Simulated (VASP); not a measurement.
# TePtS in VASP: settings compared

TePtS is run at these levels: r2SCAN, PBE; tasks: single point.

Everything below comes from runs of VASP 6.6.1. Logs are shortened: lines on timing, memory, paths and dates and some standing lists are left out, and cuts for length are marked.

### Step 1. The cell of the first run

The cell holds a slab with vacuum, 3 atoms: a = 3.773 Å, b = 3.745 Å, c = 30.106 Å, α = 90.00°, β = 90.00°, γ = 120.25°.

### Step 2. Single point, r2SCAN (uniaxial y strain -1.0%)

Input file POSCAR:

```
TePtS
1.0
    3.7733890994      0.0000000000      0.0000000000
   -1.8866945497      3.2351723102      0.0000000000
    0.0000000000      0.0000000000     30.1057745008
Pt S Te
1 1 1
Direct
    0.0002160372      0.0004320743      0.3015766107
    0.3342626454      0.6685252909      0.3418158096
    0.6655213174      0.3310426348      0.2534454937
```

Input file INCAR.step1:

```
PREC = Accurate ; ENCUT = 520
ISMEAR = 0 ; SIGMA = 0.01
LREAL = False ; LASPH = True
NELM = 100 ; LDIPOL = True
IDIPOL = 3 ; DIPOL = 0.5 0.5 0.299
NBANDS = 18 ; GGA = PE
ALGO = Normal ; EDIFF = 1E-4
LWAVE = True ; LCHARG = False
```

Input file INCAR.step2:

```
PREC = Accurate ; ENCUT = 520
EDIFF = 1E-6 ; ISMEAR = 0
SIGMA = 0.01 ; LREAL = False
LASPH = True ; NELM = 100
ALGO = Normal ; ISIF = 2
LWAVE = False ; LCHARG = False
LDIPOL = True ; IDIPOL = 3
DIPOL = 0.5 0.5 0.299 ; METAGGA = R2SCAN
LMIXTAU = True ; NBANDS = 18
ISTART = 1
```

Input file KPOINTS:

```
regular mesh
0
Gamma
  12 12 1
```

Potentials or basis: VASP PAW PBE potentials, release 64 (Pt, S, Te).

Command:

```sh
cat potpaw_PBE.64/Pt/POTCAR potpaw_PBE.64/S/POTCAR potpaw_PBE.64/Te/POTCAR > POTCAR
cp INCAR.step1 INCAR
mpirun -np 1 vasp_std > vasp.out
cp INCAR.step2 INCAR
mpirun -np 1 vasp_std > vasp.out
```

OUTCAR:

```text
PREC = Accurate
   ENCUT = 520
   EDIFF = 1E-6
   ISMEAR = 0
   LREAL = False
   LASPH = True
   NELM = 100
   ISIF = 2
   METAGGA = R2SCAN
   ISTART = 1

 ion  position               nearest neighbor table
   1  0.000  0.000  0.302-   2 2.48   2 2.49   2 2.49   3 2.61   3 2.61   3 2.61
   2  0.334  0.669  0.342-   1 2.48   1 2.49   1 2.49
   3  0.666  0.331  0.253-   1 2.61   1 2.61   1 2.61

  Warning from LATTYP: Monoclinic adjustment (A1->A3, A2->A1, A3->A2)!
  LATTYP: Found a base centered orthorhombic cell.
 ALAT       =     3.7733890994
 B/A-ratio  =     1.7147302995
 C/A-ratio  =     7.9784442335

  Lattice vectors:

 A1 = (   1.8866945497,  -3.2351723102,   0.0000000000)
 A2 = (   1.8866945497,   3.2351723102,   0.0000000000)
 A3 = (   0.0000000000,   0.0000000000,  30.1057745008)

Analysis of symmetry for initial positions (statically):
=====================================================================
 Subroutine PRICEL returns:
 Original cell was already a primitive cell.

 Routine SETGRP: Setting up the symmetry group for a
 base centered orthorhombic supercell.

 Subroutine GETGRP returns: Found  2 space group operations
 (whereof  2 operations were pure point group operations)
 out of a pool of  8 trial point group operations.

The static configuration has the point symmetry C_1h.

Analysis of symmetry for dynamics (positions and initial velocities):
=====================================================================
 Subroutine PRICEL returns:
 Original cell was already a primitive cell.

 Routine SETGRP: Setting up the symmetry group for a
 base centered orthorhombic supercell.

 Subroutine GETGRP returns: Found  2 space group operations
 (whereof  2 operations were pure point group operations)
 out of a pool of  8 trial point group operations.

The dynamic configuration has the point symmetry C_1h.

 Subroutine INISYM returns: Found  2 space group operations
 (whereof  2 operations are pure point group operations),
 and found     1 'primitive' translations

----------------------------------------------------------------------------------------

                                     Primitive cell

  volume of cell :     367.5182

  direct lattice vectors                    reciprocal lattice vectors
     3.773389099  0.000000000  0.000000000     0.265013751  0.154551273  0.000000000
    -1.886694550  3.235172310  0.000000000     0.000000000  0.309102547  0.000000000
     0.000000000  0.000000000 30.105774501     0.000000000  0.000000000  0.033216219

  length of vectors
     3.773389099  3.745124324 30.105774501     0.306787197  0.309102547  0.033216219

  position of ions in fractional coordinates (direct lattice)
     0.000216037  0.000432074  0.301576611
     0.334262645  0.668525291  0.341815810
     0.665521317  0.331042635  0.253445494

  ion indices of the primitive-cell ions
   primitive index   ion index
                 1           1
                 2           2
                 3           3

----------------------------------------------------------------------------------------

 KPOINTS: regular mesh

Automatic generation of k-mesh.
 Grid dimensions read from file:
 generate k-points for:   12   12    1

 Generating k-lattice:

  Cartesian coordinates                     Fractional coordinates (reciprocal lattice)
     0.022084479  0.012879273  0.000000000     0.083333333  0.000000000  0.000000000
     0.000000000  0.025758546  0.000000000     0.000000000  0.083333333  0.000000000
     0.000000000  0.000000000  0.033216219     0.000000000  0.000000000  1.000000000

  Length of vectors
     0.025565600  0.025758546  0.033216219

  Shift w.r.t. Gamma in fractional coordinates (k-lattice)
     0.000000000  0.000000000  0.000000000

 Subroutine IBZKPT returns following result:
 ===========================================

 Found     43 irreducible k-points:

 Following reciprocal coordinates:
            Coordinates               Weight
  0.000000  0.000000  0.000000      1.000000
  0.083333  0.000000  0.000000      4.000000
  0.166667  0.000000  0.000000      4.000000
  0.250000  0.000000  0.000000      4.000000
  0.333333  0.000000  0.000000      4.000000
  0.416667  0.000000  0.000000      4.000000
[... 16 lines left out ...]
  0.333333  0.166667  0.000000      4.000000
  0.416667  0.166667  0.000000      4.000000
 [... further k-points ...]
   k-points           NKPTS =     43   k-points in BZ     NKDIM =     43   number of bands    NBANDS=     18
   number of dos      NEDOS =    301   number of ions     NIONS =      3
   total plane-waves  NPLWV = 175616
   dimension x,y,z NGX =    28 NGY =   28 NGZ =  224
   dimension x,y,z NGXF=    56 NGYF=   56 NGZF=  448
   ions per type =               1   1   1
   NGX,Y,Z   is equivalent  to a cutoff of  12.34, 12.43, 12.37 a.u.
   NGXF,Y,Z  is equivalent  to a cutoff of  24.67, 24.86, 24.74 a.u.
 SYSTEM =  unknown system
   PREC   = accura    normal or accurate (medium, high low for compatibility)
   ISTART =      1    job   : 0-new  1-cont  2-samecut
   ICHARG =      0    charge: 1-file 2-atom 10-const
   ISPIN  =      1    spin polarized calculation?
   LNONCOLLINEAR =      F non collinear calculations
   LSORBIT =      F    spin-orbit coupling
   LASPH  =      T    aspherical Exc in radial PAW
   ENCUT  =  520.0 eV  38.22 Ry    6.18 a.u.   7.02  6.96 55.98*2*pi/ulx,y,z
   NELM   =    100;   NELMIN=  2; NELMDL=  0     # of ELM steps
   EDIFF  = 0.1E-05   stopping-criterion for ELM
   LREAL  =      F    real-space projection
   EDIFFG = 0.1E-04   stopping-criterion for IOM
   NSW    =      0    number of steps for IOM
   IBRION =     -1    ionic relax: 0-MD 1-quasi-New 2-CG
   NFREE  =      0    steps in history (QN), initial steepest desc. (CG)
   ISIF   =      2    stress and relaxation
   ISYM   =      2    0-nonsym 1-usesym 2-fastsym
   POTIM  = 0.5000    time-step for ionic-motion
   TEBEG  =    0.0;   TEEND  =   0.0 temperature during run
   PSTRESS=    0.0 pullay stress
   NELECT =      22.0000    total number of electrons
   NUPDOWN=      -1.0000    fix difference up-down
   EMIN   =  10.00;   EMAX   =-10.00  energy-range for DOS
   EFERMI =   0.00;   METHOD = LEGACY
   ISMEAR =     0;   SIGMA  =   0.01  broadening in eV -4-tet -1-fermi 0-gaus
   EFERMI_NEDOS =   21; number of points for ismear=-14 and -15
   IALGO  =     38    algorithm
   IMIX   =      4    mixing-type and parameters
     AMIX     =   0.40;   BMIX     =  1.00
     AMIX_MAG =   1.60;   BMIX_MAG =  1.00
  volume/ion in A,a.u.               =     122.51       826.71
  Fermi-wavevector in a.u.,A,eV,Ry     =   0.640407  1.210194  5.580038  0.410121
  Thomas-Fermi vector in A             =   1.706404
   LORBIT       =      0    0 simple, 1 ext, 2 COOP (PROOUT), +10 PAW based schemes
   METAGGA = R2SCAN    functional components
   LHFCALC =     F    Hartree Fock is set to
   AEXX    =    0.0000 exact exchange contribution
   IVDW    =     0    specifies the selected vdW correction
   LEPSILON=     F    determine dielectric tensor
   LRPA    =     F    only Hartree local field effects (RPA)
 non-spin polarized calculation
 Gauss-broadening in eV      SIGMA  =   0.01
  energy-cutoff  :      520.00
  volume of cell :      367.52
 maximum number of plane-waves:      9947
   NGX = 13   NGY = 13   NGZ =111

 number of electron      21.9999997 magnetization

 dipolmoment           0.000000      0.000000      0.107295 electrons x Angstroem

 Free energy of the ion-electron system (eV)
  ---------------------------------------------------
  ext. energy  EPLUGINS =         0.00000000
  ---------------------------------------------------
  free energy    TOTEN  =       -85.89613970 eV

  energy without entropy =      -85.89613970  energy(sigma->0) =      -85.89613970

 E-fermi :  -3.4279     XC(G=0):  -2.3057

 val. band max:       -3.5177393159   @ k =   0.0000   0.0000   0.0000
 cond. band min:      -2.4907041023   @ k =   0.3333   0.3333   0.0000
 fundamental gap:      1.0270352136
 Fermi energy:        -3.4279264186

 k-point     1 :       0.0000    0.0000    0.0000
  band No.  band energies     occupation
      1     -17.5494      2.00000
      2     -15.4026      2.00000
      3      -8.9636      2.00000
      4      -8.9417      2.00000
      5      -8.9239      2.00000
      6      -6.8362      2.00000
[... 10 lines left out ...]
     17       2.6339      0.00000
     18       2.8371      0.00000

 k-point     2 :       0.0833    0.0000    0.0000
  band No.  band energies     occupation
      1     -17.4688      2.00000
      2     -15.3988      2.00000
      3      -9.0410      2.00000
      4      -8.8980      2.00000
      5      -8.7804      2.00000
      6      -6.9164      2.00000
[... 10 lines left out ...]
     17       2.8469      0.00000
     18       2.9642      0.00000

 k-point     3 :       0.1667    0.0000    0.0000
  band No.  band energies     occupation
      1     -17.2388      2.00000
      2     -15.3852      2.00000
      3      -9.0732      2.00000
      4      -8.7729      2.00000
      5      -8.5481      2.00000
      6      -7.2247      2.00000
[... 10 lines left out ...]
     17       2.9029      0.00000
     18       3.2818      0.00000

 k-point     4 :       0.2500    0.0000    0.0000
  band No.  band energies     occupation
      1     -16.9008      2.00000
      2     -15.3516      2.00000
      3      -9.0394      2.00000
      4      -8.6204      2.00000
      5      -8.3479      2.00000
      6      -7.7255      2.00000
[... 375 lines left out ...]
      4      -8.7154      2.00000
      5      -8.1995      2.00000
      6      -7.7651      2.00000
[... 10 lines left out ...]
     17       4.0759      0.00000
     18       4.3406      0.00000

 k-point    23 :       0.3333    0.1667    0.0000
  band No.  band energies     occupation
      1     -16.2098      2.00000
      2     -15.0592      2.00000
      3      -9.6109      2.00000
      4      -8.6413      2.00000
      5      -8.0876      2.00000
      6      -7.5841      2.00000
[... 10 lines left out ...]
     17       4.4702      0.00000
     18       4.6988      0.00000

 k-point    24 :       0.4167    0.1667    0.0000
  band No.  band energies     occupation
      1     -16.1490      2.00000
      2     -14.9763      2.00000
      3      -9.8253      2.00000
      4      -8.6449      2.00000
      5      -7.9703      2.00000
      6      -7.4524      2.00000
[... 10 lines left out ...]
     17       4.7939      0.00000
     18       5.1224      0.00000

 [... further k-points ...]

------------------------ aborting loop because EDIFF is reached ----------------------------------------

 vacuum level on the upper side and lower side of the slab       (xc-potential included)         0.781        -0.781

  FORCE on cell =-STRESS in cart. coord.  units (eV):
  Direction    XX          YY          ZZ          XY          YZ          ZX
  --------------------------------------------------------------------------------------
  -------------------------------------------------------------------------------------
  Total        0.0838209      0.4999597     -0.0752918      0.0000000      0.0000838      0.0000000
  in kB        0.3654129      2.1795495     -0.3282309      0.0000000      0.0003654      0.0000000
  external PRESSURE =       0.7389105 kB  Pullay stress =       0.0000000 kB

 VOLUME and BASIS-vectors are now :
 -----------------------------------------------------------------------------
  energy-cutoff  :      520.00
  volume of cell :      367.52
      direct lattice vectors                 reciprocal lattice vectors
     3.773389099  0.000000000  0.000000000     0.265013751  0.154551273  0.000000000
    -1.886694550  3.235172310  0.000000000     0.000000000  0.309102547  0.000000000
     0.000000000  0.000000000 30.105774501     0.000000000  0.000000000  0.033216219

 POSITION                                       TOTAL-FORCE (eV/Angst)
 -----------------------------------------------------------------------------------
      0.00000      0.00140      9.07920         0.000000     -0.000727      0.004717
     -0.00000      2.16279     10.29063        -0.000000      0.000286     -0.019208
      1.88669      1.07098      7.63017         0.000000      0.000441      0.014490
 -----------------------------------------------------------------------------------
    total drift:                               -0.000000      0.000350     -0.000651

  FREE ENERGIE OF THE ION-ELECTRON SYSTEM (eV)
  ---------------------------------------------------
  free  energy   TOTEN  =       -85.8961397032 eV

  energy  without entropy=      -85.8961397032  energy(sigma->0) =      -85.89613970

 vacuum level on the upper side and lower side of the slab         3.008         1.418
```

It took 17 min on 1 thread of AMD EPYC 7R13 (Zen 3), shared host; peak memory 0.65 GiB.

What came out:

| Quantity | Value |
| --- | --- |
| Free energy | -85.8961 eV |
| Largest force | 0.019 eV/Å |
| Band gap on the k mesh | 1.03 eV (least direct gap 1.58 eV) |

Forces on the atoms (eV/Å):
```
Pt   0.000 -0.001  0.005
S    0.000  0.000 -0.019
Te   0.000  0.000  0.014
```

Caveat: the cell differs from its parent crystal (uniaxial y strain -1.0%); the PAW data sets were made with another functional, which shifts forces and pressure a little; spin-orbit coupling is left out, which moves the levels of the heavy elements.

(Continued in part 2 of 2.)
